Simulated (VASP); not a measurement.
Set up this calculation in VASP 6.6.1, as the native input.

- Task: single point
- Functional: PBE
- Potentials or basis: VASP PAW PBE potentials, release 64 (Ba_sv, O, Ti_sv)
- Cutoff: 520 eV
- k mesh: 8 × 8 × 1
- Occupations: gaussian, width 0.03 eV
- Spin: no spin polarisation
- Dipole correction: yes
- Further INCAR settings: ALGO = Normal; EDIFF = 1e-06; NBANDS = 37; NELMDL = -8

The structure of Ba2TiO4 lies in POSCAR:

```
Ba2TiO4
1.0
    4.0194532088      0.0000000000      0.0000000000
    0.0000000000      4.0194532088      0.0000000000
    0.0000000000      0.0000000000     18.0194532088
Ba O Ti
2 4 1
Direct
    0.0000000000      0.0000000000      0.3925669375
    0.0000000000      0.0000000000      0.6074330491
    0.5000000000      0.5000000000      0.3908819940
    0.0000000000      0.5000000000      0.4999999991
    0.5000000000      0.0000000000      0.4999999991
    0.5000000000      0.5000000000      0.6091180281
    0.5000000000      0.5000000000      0.4999999929
```

These files were run (other wordings do the same):

INCAR

```
SYSTEM = Ba2TiO4
  PREC = Accurate
  ENCUT = 520
  EDIFF = 1E-6
  ISMEAR = 0
  SIGMA = 0.03
  LREAL = .False.
  LASPH = .True.
  NELM = 120
  ALGO = Normal
  ISIF = 2
  LWAVE = .False.
  LCHARG = .True.
  LDIPOL = .True.
  IDIPOL = 3
  DIPOL = 0.5 0.5 0.500
  GGA = PE
  LELF = .True.
  LVHAR = .True.
  LVACPOTAV = .True.
  NBANDS = 37
  GGA_COMPAT = .False.
  NELMDL = -8
```

KPOINTS

```
Automatic mesh
0
Gamma
  8 8 1
  0 0 0
```

Potentials or basis: VASP PAW PBE potentials, release 64 (Ba_sv, O, Ti_sv).

Command:

```sh
$ cat potpaw_PBE.64/Ba_sv/POTCAR potpaw_PBE.64/O/POTCAR potpaw_PBE.64/Ti_sv/POTCAR > POTCAR
$ mpirun -np 1 vasp_std > vasp.out
```

Results of the run:

| Property | Result |
| --- | --- |
| Largest force | 0.175 eV/Å |
| Band gap on the k mesh | 1.91 eV (least direct gap 1.93 eV) |

Caveat: spin-orbit coupling is left out, which moves the levels of the heavy elements.

It took 6.2 min on 1 thread of Intel Xeon 8481C, with other jobs on the host, peak memory 0.44 GiB.
